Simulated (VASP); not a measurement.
## AlIn16P16 (a cell with a defect): single point with PBE

AlIn16P16 (a cell with a defect):

```
In P Al
1.0
    -5.90826    5.90826   -5.90826
     5.90826    5.90826    5.90826
     5.90826   -5.90826   -5.90826
In P Al
16 16 1
Direct
  0.00115 0.99698 0.99967
  0.00223 0.23899 0.74880
  0.00269 0.50148 0.48829
  0.00105 0.75209 0.24475
  0.25592 0.00769 0.74882
  0.22751 0.23610 0.48334
  0.25542 0.50160 0.25501
  0.26352 0.76244 0.00989
  0.50553 0.00613 0.50375
  0.50526 0.25648 0.25312
  0.49286 0.50163 0.01411
  0.49315 0.76732 0.74883
  0.74938 0.99540 0.24261
  0.75047 0.25113 0.99406
  0.68068 0.50210 0.74896
  0.74998 0.74596 0.49777
  0.00143 0.99426 0.74868
  0.98690 0.24742 0.49537
  0.00142 0.50150 0.24332
  0.98285 0.73325 0.98104
  0.25129 0.00064 0.49522
  0.25108 0.24800 0.24780
  0.24028 0.50098 0.00228
  0.24109 0.75552 0.74905
  0.50733 0.00742 0.25462
  0.50478 0.25434 0.00249
  0.44170 0.50179 0.74867
  0.50472 0.75531 0.50133
  0.75233 0.00275 0.99628
  0.75124 0.26954 0.74901
  0.75080 0.50121 0.51681
  0.75205 0.74893 0.24976
  0.94874 0.50064 0.74908
```

| Item | Value |
| --- | --- |
| Program | VASP 6.6.1 |
| Task | single point |
| Functional | PBE |
| Potentials or basis | VASP PAW PBE potentials, release 64 (In_d, P, Al) |
| Cutoff | 400 eV |
| k mesh | 1 × 1 × 1 |
| Occupations | fermi-dirac, width 0.01 eV |
| Spin | collinear spin |
| Fixed moment | 1 μB |
| Dipole correction | no |
| Further INCAR settings | LREAL = Auto; ALGO = Normal; EDIFF = 1e-06; NBANDS = 172 |

- Pressure: 4.0 GPa
- Largest force: 0.033 eV/Å
- Net moment: 1.00 μB per cell
- Site moments: In +0.01, +0.03, +0.05 (each value once); P +0.04, +0.01 (each value once); Al +0.03 μB
- Valence electrons inside the program's atomic spheres: In 11.46, 11.48, 11.45 (each value once); P 2.54, 2.53, 2.52 (each value once); Al 0.77

Forces in eV/Å, atoms in the order of the input:
```
In   0.006  0.000  0.004
In  -0.007  0.006 -0.007
In  -0.006  0.008 -0.005
In   0.003 -0.006 -0.003
In   0.001  0.000 -0.002
In  -0.002 -0.005  0.005
In  -0.002  0.006  0.002
In  -0.006  0.006 -0.004
In  -0.006 -0.005  0.003
In  -0.005 -0.004  0.004
In   0.003 -0.006 -0.003
In   0.003  0.008  0.001
In   0.000  0.005 -0.003
In   0.003 -0.005 -0.006
In   0.012 -0.025  0.017
In   0.004  0.002  0.004
P    0.009  0.005  0.010
P   -0.003 -0.003  0.002
P    0.004 -0.001  0.002
P    0.003  0.006 -0.006
P    0.000  0.003  0.002
P   -0.002 -0.002 -0.005
P    0.005 -0.004 -0.004
P    0.001  0.002  0.004
P    0.003 -0.002  0.004
P   -0.001  0.004  0.000
P   -0.010  0.004 -0.013
P   -0.002  0.001 -0.004
P   -0.004  0.001 -0.001
P    0.002 -0.004  0.005
P   -0.002  0.001  0.000
P   -0.004 -0.001 -0.001
Al  -0.001  0.003 -0.001
```

Stress tensor (GPa, compression positive):
```
 3.96 -0.33  0.35
-0.33  3.97 -0.33
 0.35 -0.33  3.96
```

It took 9.1 min on 1 thread of Oxide Virtual Turin-like Processor (shared host), peak memory 0.91 GiB.

Caveat: the k points lie up to 0.75 Å⁻¹ apart; the total moment is fixed, so each spin has its own Fermi level and the state may be an excited one.
